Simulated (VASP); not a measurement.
# C (C2) in VASP: further runs

The runs below take C through single point, with r2SCAN.

Everything below comes from runs of VASP 6.6.1. Logs are shortened: lines on timing, memory, paths and dates and some standing lists are left out, and cuts for length are marked.

### Step 1. The cell of the first run

The structure is monoclinic, space group C2 (No. 5). The conventional cell has a = 2.510 Å, b = 4.347 Å, c = 16.568 Å, α = 90.00°, β = 91.74°, γ = 90.00°. C (site symmetry 1) has 4 C at 1.54 Å within 2.1 Å. Within 2.1 Å of C (site symmetry 1) lie 4 C at 1.54 Å. Within 2.1 Å of C (site symmetry 1) lie 4 C at 1.54 Å. C (site symmetry 1) has 4 C at 1.54 Å within 2.1 Å. C (site symmetry 1) has 4 C at 1.54 to 1.57 Å within 2.1 Å. Within 2.1 Å of C (site symmetry 1) lie 4 C at 1.54 to 1.57 Å. C (site symmetry 1) has 4 C at 1.54 to 1.64 Å within 2.1 Å. Within 2.1 Å of C (site symmetry 1) lie 4 C at 1.54 to 1.57 Å.

### Step 2. Single point, r2SCAN (the part above a cut slid along it)

Input file POSCAR:

```
C
1.0
   -2.5098396889      0.0000000000      0.0000000000
   -1.2549198445     -2.1735849300      0.0000000000
   -0.5019679378      0.0000000000     16.5606492275
C
16
Direct
   -0.1342933477      0.0000000000      0.6714667384
   -0.0342933477      0.0000000000      0.1714667384
   -0.1842933477      1.0000000000      0.9214667384
   -0.0842933477      1.0000000000      0.4214667384
   -0.1657066523      0.0000000000      0.8285332616
   -0.0657066523      0.0000000000      0.3285332616
   -0.0157066523      1.0000000000      0.0785332616
   -0.1157066523      1.0000000000      0.5785332616
    0.1927837123      0.3333333333      0.7027481051
    0.2927837123      0.3333333333      0.2027481051
    0.4761170456      0.6666666667      0.9527481051
    0.5761170456      0.6666666667      0.4527481051
    0.1738829544      0.3333333333      0.7972518949
    0.2738829544      0.3333333333      0.2972518949
    0.6572162877      0.6666666667      0.0472518949
    0.5572162877      0.6666666667      0.5472518949
```

Input file INCAR.step1:

```
SYSTEM = C
ALGO = Normal
EDIFF = 1E-4
ENCUT = 520
GGA = PE
ISMEAR = 0
LASPH = .TRUE.
LCHARG = .FALSE.
LREAL = Auto
LWAVE = .TRUE.
NBANDS = 46
NELM = 60
PREC = Accurate
SIGMA = 0.05
```

Input file INCAR.step2:

```
SYSTEM = C
ALGO = Normal
EDIFF = 1E-7
ENCUT = 520
ISIF = 2
ISMEAR = 0
ISTART = 1
LASPH = .TRUE.
LCHARG = .FALSE.
LMIXTAU = .TRUE.
LREAL = Auto
LWAVE = .FALSE.
METAGGA = R2SCAN
NBANDS = 46
NELM = 60
PREC = Accurate
SIGMA = 0.05
```

Input file KPOINTS:

```
k-points
0
G
  10 10 2
  0 0 0
```

Potentials or basis: VASP PAW PBE potentials, release 64 (C).

Launch:

```sh
$ cat potpaw_PBE.64/C/POTCAR > POTCAR
$ cp INCAR.step1 INCAR
$ mpirun -np 1 vasp_std > vasp.out
$ cp INCAR.step2 INCAR
$ mpirun -np 1 vasp_std > vasp.out
```

OUTCAR:

```text
SYSTEM = C
   EDIFF = 1E-7
   ENCUT = 520
   ISIF = 2
   ISMEAR = 0
   ISTART = 1
   LASPH = .TRUE.
   LREAL = Auto
   METAGGA = R2SCAN
   NELM = 60
   PREC = Accurate

 ion  position               nearest neighbor table
   1  0.866  0.000  0.671-   9 1.54   9 1.54   9 1.54   8 1.54
   2  0.966  0.000  0.171-  10 1.54  10 1.54  10 1.54   7 1.54
   3  0.816  0.000  0.921-  11 1.54  11 1.54  11 1.54   5 1.54
   4  0.916  0.000  0.421-  12 1.54  12 1.54  12 1.54   6 1.54
   5  0.834  0.000  0.829-  13 1.54  13 1.54  13 1.54   3 1.54
   6  0.934  0.000  0.329-  14 1.54  14 1.54  14 1.54   4 1.54
[... 8 lines left out ...]
  15  0.657  0.667  0.047-   7 1.54   7 1.54   7 1.54  11 1.64
  16  0.557  0.667  0.547-   8 1.54   8 1.54   8 1.54  12 1.57

  LATTYP: Found a base centered monoclinic cell.
 ALAT       =     2.5098396889
 B/A-ratio  =     1.7320508076
 C/A-ratio  =     6.6013200367
 COS(beta)  =    -0.0302969707

  Lattice vectors:

 A1 = (   1.2549198444,  -2.1735849300,   0.0000000000)
 A2 = (   1.2549198445,   2.1735849300,   0.0000000000)
 A3 = (  -0.5019679378,   0.0000000000,  16.5606492275)

Analysis of symmetry for initial positions (statically):
=====================================================================
 Subroutine PRICEL returns:
 Original cell was already a primitive cell.

 Routine SETGRP: Setting up the symmetry group for a
 base centered monoclinic supercell.

 Subroutine GETGRP returns: Found  2 space group operations
 (whereof  1 operations were pure point group operations)
 out of a pool of  4 trial point group operations.

The static configuration has the point symmetry C_1 .
 The point group associated with its full space group is C_2 .

Analysis of symmetry for dynamics (positions and initial velocities):
=====================================================================
 Subroutine PRICEL returns:
 Original cell was already a primitive cell.

 Routine SETGRP: Setting up the symmetry group for a
 base centered monoclinic supercell.

 Subroutine GETGRP returns: Found  2 space group operations
 (whereof  1 operations were pure point group operations)
 out of a pool of  4 trial point group operations.

The dynamic configuration has the point symmetry C_1 .
 The point group associated with its full space group is C_2 .

 Subroutine INISYM returns: Found  2 space group operations
 (whereof  1 operations are pure point group operations),
 and found     1 'primitive' translations

----------------------------------------------------------------------------------------

                                     Primitive cell

  volume of cell :      90.3441

  direct lattice vectors                    reciprocal lattice vectors
    -2.509839689  0.000000000  0.000000000    -0.398431822  0.230034720 -0.012076821
    -1.254919845 -2.173584930  0.000000000     0.000000000 -0.460069439  0.000000000
    -0.501967938  0.000000000 16.560649228     0.000000000  0.000000000  0.060384106

  length of vectors
     2.509839689  2.509839689 16.568255027     0.460227920  0.460069439  0.060384106

  position of ions in fractional coordinates (direct lattice)
     0.865706652  0.000000000  0.671466738
     0.965706652  0.000000000  0.171466738
     0.815706652  0.000000000  0.921466738
     0.915706652  0.000000000  0.421466738
     0.834293348  0.000000000  0.828533262
     0.934293348  0.000000000  0.328533262
[... 8 lines left out ...]
     0.657216288  0.666666667  0.047251895
     0.557216288  0.666666667  0.547251895

  ion indices of the primitive-cell ions
   primitive index   ion index
                 1           1
                 2           2
                 3           3
                 4           4
                 5           5
                 6           6
[... 8 lines left out ...]
                15          15
                16          16

----------------------------------------------------------------------------------------

 KPOINTS: k-points

Automatic generation of k-mesh.
 Grid dimensions read from file:
 generate k-points for:   10   10    2

 Generating k-lattice:

  Cartesian coordinates                     Fractional coordinates (reciprocal lattice)
    -0.039843182  0.023003472 -0.001207682     0.100000000  0.000000000  0.000000000
     0.000000000 -0.046006944  0.000000000     0.000000000  0.100000000  0.000000000
     0.000000000  0.000000000  0.030192053     0.000000000  0.000000000  0.500000000

  Length of vectors
     0.046022792  0.046006944  0.030192053

  Shift w.r.t. Gamma in fractional coordinates (k-lattice)
     0.000000000  0.000000000  0.000000000

 Subroutine IBZKPT returns following result:
 ===========================================

 Found     62 irreducible k-points:

 Following reciprocal coordinates:
            Coordinates               Weight
  0.000000  0.000000  0.000000      1.000000
  0.100000  0.000000  0.000000      4.000000
  0.200000  0.000000  0.000000      4.000000
  0.300000  0.000000  0.000000      4.000000
  0.400000  0.000000  0.000000      4.000000
  0.500000  0.000000  0.000000      2.000000
[... 16 lines left out ...]
  0.000000  0.300000  0.000000      2.000000
 -0.400000  0.300000 -0.000000      2.000000
 [... further k-points ...]
   k-points           NKPTS =     62   k-points in BZ     NKDIM =     62   number of bands    NBANDS=     46
   number of dos      NEDOS =    301   number of ions     NIONS =     16
   total plane-waves  NPLWV =  50400
   dimension x,y,z NGX =    20 NGY =   20 NGZ =  126
   dimension x,y,z NGXF=    40 NGYF=   40 NGZF=  252
   ions per type =              16
   NGX,Y,Z   is equivalent  to a cutoff of  13.25, 13.25, 12.64 a.u.
   NGXF,Y,Z  is equivalent  to a cutoff of  26.50, 26.50, 25.29 a.u.
 SYSTEM =  C
   PREC   = accura    normal or accurate (medium, high low for compatibility)
   ISTART =      1    job   : 0-new  1-cont  2-samecut
   ICHARG =      0    charge: 1-file 2-atom 10-const
   ISPIN  =      1    spin polarized calculation?
   LNONCOLLINEAR =      F non collinear calculations
   LSORBIT =      F    spin-orbit coupling
   LASPH  =      T    aspherical Exc in radial PAW
   ENCUT  =  520.0 eV  38.22 Ry    6.18 a.u.   4.67  4.67 30.81*2*pi/ulx,y,z
   NELM   =     60;   NELMIN=  2; NELMDL=  0     # of ELM steps
   EDIFF  = 0.1E-06   stopping-criterion for ELM
   LREAL  =      T    real-space projection
   EDIFFG = 0.1E-05   stopping-criterion for IOM
   NSW    =      0    number of steps for IOM
   IBRION =     -1    ionic relax: 0-MD 1-quasi-New 2-CG
   NFREE  =      0    steps in history (QN), initial steepest desc. (CG)
   ISIF   =      2    stress and relaxation
   ISYM   =      2    0-nonsym 1-usesym 2-fastsym
   POTIM  = 0.5000    time-step for ionic-motion
   TEBEG  =    0.0;   TEEND  =   0.0 temperature during run
   PSTRESS=    0.0 pullay stress
   NELECT =      64.0000    total number of electrons
   NUPDOWN=      -1.0000    fix difference up-down
   EMIN   =  10.00;   EMAX   =-10.00  energy-range for DOS
   EFERMI =   0.00;   METHOD = LEGACY
   ISMEAR =     0;   SIGMA  =   0.05  broadening in eV -4-tet -1-fermi 0-gaus
   EFERMI_NEDOS =   21; number of points for ismear=-14 and -15
   IALGO  =     38    algorithm
   IMIX   =      4    mixing-type and parameters
     AMIX     =   0.40;   BMIX     =  1.00
     AMIX_MAG =   1.60;   BMIX_MAG =  1.00
  volume/ion in A,a.u.               =       5.65        38.10
  Fermi-wavevector in a.u.,A,eV,Ry     =   1.459379  2.757827 28.977523  2.129788
  Thomas-Fermi vector in A             =   2.575953
   LORBIT       =      0    0 simple, 1 ext, 2 COOP (PROOUT), +10 PAW based schemes
   METAGGA = R2SCAN    functional components
   LHFCALC =     F    Hartree Fock is set to
   AEXX    =    0.0000 exact exchange contribution
   IVDW    =     0    specifies the selected vdW correction
   LEPSILON=     F    determine dielectric tensor
   LRPA    =     F    only Hartree local field effects (RPA)
 non-spin polarized calculation
 Gauss-broadening in eV      SIGMA  =   0.05
  energy-cutoff  :      520.00
  volume of cell :       90.34
 maximum number of plane-waves:      2465
   NGX =  9   NGY =  9   NGZ = 61

 number of electron      63.9999997 magnetization

 Free energy of the ion-electron system (eV)
  ---------------------------------------------------
  ext. energy  EPLUGINS =         0.00000000
  ---------------------------------------------------
  free energy    TOTEN  =      -156.11310432 eV

  energy without entropy =     -156.11310432  energy(sigma->0) =     -156.11310432

 E-fermi :  10.3254     XC(G=0): -14.2878

 val. band max:       10.0731397158   @ k =   0.0000   0.0000   0.0000
 cond. band min:      14.2920968048   @ k =   0.4000   0.0000   0.5000
 fundamental gap:      4.2189570890
 Fermi energy:        10.3253783420

 k-point     1 :       0.0000    0.0000    0.0000
  band No.  band energies     occupation
      1     -12.9857      2.00000
      2     -12.5417      2.00000
      3     -12.5359      2.00000
      4     -11.2796      2.00000
      5     -11.1417      2.00000
      6      -9.1042      2.00000
[... 36 lines left out ...]
     43      17.5864      0.00000
     44      17.6174      0.00000

 k-point     2 :       0.1000    0.0000    0.0000
  band No.  band energies     occupation
      1     -12.7260      2.00000
      2     -12.2982      2.00000
      3     -12.2620      2.00000
      4     -11.0324      2.00000
      5     -10.8784      2.00000
      6      -8.8909      2.00000
[... 36 lines left out ...]
     43      17.8348      0.00000
     44      18.3235      0.00000

 k-point     3 :       0.2000    0.0000    0.0000
  band No.  band energies     occupation
      1     -11.9516      2.00000
      2     -11.5443      2.00000
      3     -11.4732      2.00000
      4     -10.2916      2.00000
      5     -10.0986      2.00000
      6      -8.2004      2.00000
[... 976 lines left out ...]
     43      18.7088      0.00000
     44      19.1485      0.00000

 k-point    24 :      -0.4000    0.3000   -0.0000
  band No.  band energies     occupation
      1      -6.4834      2.00000
      2      -6.2025      2.00000
      3      -6.0289      2.00000
      4      -5.2951      2.00000
      5      -5.0284      2.00000
      6      -4.5568      2.00000
[... 36 lines left out ...]
     43      21.3565      0.00000
     44      22.2585      0.00000

 [... further k-points ...]

 [bands above 44 left out]

------------------------ aborting loop because EDIFF is reached ----------------------------------------

  FORCE on cell =-STRESS in cart. coord.  units (eV):
  Direction    XX          YY          ZZ          XY          YZ          ZX
  --------------------------------------------------------------------------------------
  -------------------------------------------------------------------------------------
  Total       -0.6727638      1.0454612      1.6192065      0.0000000      0.0000000      7.8266068
  in kB      -11.9309005     18.5403762     28.7152681      0.0000000      0.0000000    138.7982991
  external PRESSURE =      11.7749146 kB  Pullay stress =       0.0000000 kB

 VOLUME and BASIS-vectors are now :
 -----------------------------------------------------------------------------
  energy-cutoff  :      520.00
  volume of cell :       90.34
      direct lattice vectors                 reciprocal lattice vectors
    -2.509839689  0.000000000  0.000000000    -0.398431822  0.230034720 -0.012076821
    -1.254919845 -2.173584930  0.000000000     0.000000000 -0.460069439  0.000000000
    -0.501967938  0.000000000 16.560649228     0.000000000  0.000000000  0.060384106

 POSITION                                       TOTAL-FORCE (eV/Angst)
 -----------------------------------------------------------------------------------
     -2.50984      0.00000     11.11993        -0.002629     -0.002662     -0.000195
     -2.50984      0.00000      2.83960         0.359880     -0.042597      0.104859
     -2.50984      0.00000     15.26009         0.004023     -0.208343      0.000391
     -2.50984      0.00000      6.97976         0.002887     -0.001602      0.001410
     -2.50984      0.00000     13.72105        -0.359880     -0.042597     -0.104859
     -2.50984      0.00000      5.44072         0.002629     -0.002662      0.000195
[... 8 lines left out ...]
     -2.50984     -1.44906      0.78252         3.464720      0.254016      0.213041
     -2.50984     -1.44906      9.06285        -0.003264      0.002872     -0.012360
 -----------------------------------------------------------------------------------
    total drift:                                0.000000      0.038110     -0.000000

  FREE ENERGIE OF THE ION-ELECTRON SYSTEM (eV)
  ---------------------------------------------------
  free  energy   TOTEN  =      -156.1131043180 eV

  energy  without entropy=     -156.1131043180  energy(sigma->0) =     -156.11310432
```

Run time: 28 min. Hardware: 1 thread of Intel Xeon Platinum 8259CL at 2.50GHz (Skylake/Cascade Lake), shared host; peak memory 0.31 GiB.

Results:

* Free energy: -156.1131 eV
* Pressure: 1.2 GPa
* Largest force: 3.481 eV/Å
* Band gap on the k mesh: 4.22 eV (least direct gap 5.31 eV)

Forces in eV/Å, atoms in the order of the input:
```
C   -0.003 -0.003  0.000
C    0.360 -0.043  0.105
C    0.004 -0.208  0.000
C    0.003 -0.002  0.001
C   -0.360 -0.043 -0.105
C    0.003 -0.003  0.000
C   -0.004 -0.208  0.000
C   -0.003 -0.002 -0.001
C   -0.031 -0.001 -0.004
C    0.000 -0.001  0.000
C   -3.465  0.254 -0.213
C    0.003  0.003  0.012
C    0.000 -0.001  0.000
C    0.031 -0.001  0.004
C    3.465  0.254  0.213
C   -0.003  0.003 -0.012
```

Levels at points of the mesh, in eV from the valence-band top:
```
           k point  band 30  band 31  band 32  band 33  band 34  band 35
(0.00, 0.00, 0.00)    -0.36    -0.21     0.00     5.31     5.45     5.60
(0.50, 0.00, 0.00)    -4.03    -3.60    -3.23     4.31     4.74     5.12
(0.00, 0.50, 0.00)    -3.99    -3.70    -3.29     4.78     5.04     5.30
(0.00, 0.00, 0.50)    -0.37    -0.34    -0.33     5.55     5.57     5.63
(0.50, 0.00, 0.50)    -3.93    -3.51    -3.36     4.34     4.83     4.89
(0.00, 0.50, 0.50)    -4.20    -3.50    -3.44     4.79     4.98     5.47
```

Caveat: the cell differs from its parent crystal (the part above a cut slid along it); the PAW data sets were made with another functional, which shifts forces and pressure a little. A k mesh can miss the band edges.

### Step 3. Single point, r2SCAN (the part above a cut slid along it)

Input file POSCAR:

```
C
1.0
   -2.5098396889      0.0000000000      0.0000000000
   -1.2549198445     -2.1735849300      0.0000000000
   -1.0039358756      0.0000000000     16.5606492275
C
16
Direct
   -0.2685866954      0.0000000000      0.6714667384
   -0.0685866954      0.0000000000      0.1714667384
   -0.3685866954      1.0000000000      0.9214667384
   -0.1685866954      1.0000000000      0.4214667384
   -0.3314133046      0.0000000000      0.8285332616
   -0.1314133046      0.0000000000      0.3285332616
   -0.0314133046      1.0000000000      0.0785332616
   -0.2314133046      1.0000000000      0.5785332616
    0.0522340913      0.3333333333      0.7027481051
    0.2522340913      0.3333333333      0.2027481051
    0.2855674246      0.6666666667      0.9527481051
    0.4855674246      0.6666666667      0.4527481051
    0.0144325754      0.3333333333      0.7972518949
    0.2144325754      0.3333333333      0.2972518949
    0.6477659087      0.6666666667      0.0472518949
    0.4477659087      0.6666666667      0.5472518949
```

Input file INCAR.step1:

```
SYSTEM = C
ALGO = Normal
EDIFF = 1E-4
ENCUT = 520
GGA = PE
ISMEAR = 0
LASPH = .True.
LCHARG = .False.
LREAL = Auto
LWAVE = .True.
NBANDS = 46
NELM = 100
PREC = Accurate
SIGMA = 0.05
```

Input file INCAR.step2:

```
SYSTEM = C
ALGO = Normal
EDIFF = 1E-6
ENCUT = 520
ISIF = 2
ISMEAR = 0
ISTART = 1
LASPH = .True.
LCHARG = .True.
LELF = .True.
LMIXTAU = .True.
LREAL = Auto
LVHAR = .True.
LWAVE = .False.
METAGGA = R2SCAN
NBANDS = 46
NELM = 100
PREC = Accurate
SIGMA = 0.05
```

Input file KPOINTS:

```
k-points
0
Gamma
  10 10 2
  0 0 0
```

Potentials or basis: VASP PAW PBE potentials, release 64 (C).

Launch:

```sh
$ cat potpaw_PBE.64/C/POTCAR > POTCAR
$ cp INCAR.step1 INCAR
$ mpirun -np 1 vasp_std > vasp.out
$ cp INCAR.step2 INCAR
$ mpirun -np 1 vasp_std > vasp.out
```

Run time: 28 min. Hardware: 1 thread of Intel Xeon Platinum 8259CL at 2.50GHz (Skylake/Cascade Lake), shared host; peak memory 0.32 GiB.

The run converged. Its results:

| Property | Result |
| --- | --- |
| Free energy | -153.5853 eV |
| Pressure | 3.0 GPa |
| Largest force | 5.199 eV/Å |
| Band gap on the k mesh | 1.13 eV (least direct gap 2.86 eV) |

Forces on the atoms (eV/Å):
```
C   -0.003 -0.002  0.004
C    0.499 -0.239  0.378
C   -0.110 -0.543 -0.093
C    0.004  0.001  0.004
C   -0.499 -0.239 -0.378
C    0.003 -0.002 -0.004
C    0.110 -0.543  0.093
C   -0.004  0.001 -0.004
C   -0.054 -0.013 -0.022
C   -0.002 -0.001 -0.010
C   -4.592  0.795 -2.306
C    0.005  0.003  0.011
C    0.002 -0.001  0.010
C    0.054 -0.013  0.022
C    4.592  0.795  2.306
C   -0.005  0.003 -0.011
```

Stress tensor (GPa, compression positive):
```
-5.84  0.00 19.38
 0.00  2.86  0.00
19.38  0.00 12.05
```

Levels at points of the mesh, in eV from the valence-band top:
```
           k point  band 28  band 29  band 30  band 31  band 32  band 33  band 34  band 35  band 36  band 37
(0.00, 0.00, 0.00)    -0.86    -0.63    -0.44    -0.35     0.00     5.05     5.41     5.54     5.59     5.99
(0.50, 0.00, 0.00)    -4.64    -4.51    -4.08    -3.57    -1.74     1.13     4.69     4.96     5.19     5.91
(0.00, 0.50, 0.00)    -4.93    -4.75    -3.80    -3.63    -3.39     3.62     4.72     4.98     5.40     5.73
(0.00, 0.00, 0.50)    -0.96    -0.70    -0.51    -0.41    -0.32     5.29     5.33     5.51     5.73     6.05
(0.50, 0.00, 0.50)    -4.73    -4.53    -4.00    -3.59    -1.76     1.14     4.71     4.88     5.36     5.67
(0.00, 0.50, 0.50)    -4.51    -4.33    -4.16    -3.49    -3.49     3.63     4.70     5.00     5.45     5.97
```

Caveat: the cell differs from its parent crystal (the part above a cut slid along it); the stress differs along the axes, from -6 to 12 GPa; the PAW data sets were made with another functional, which shifts forces and pressure a little. A k mesh can miss the band edges.
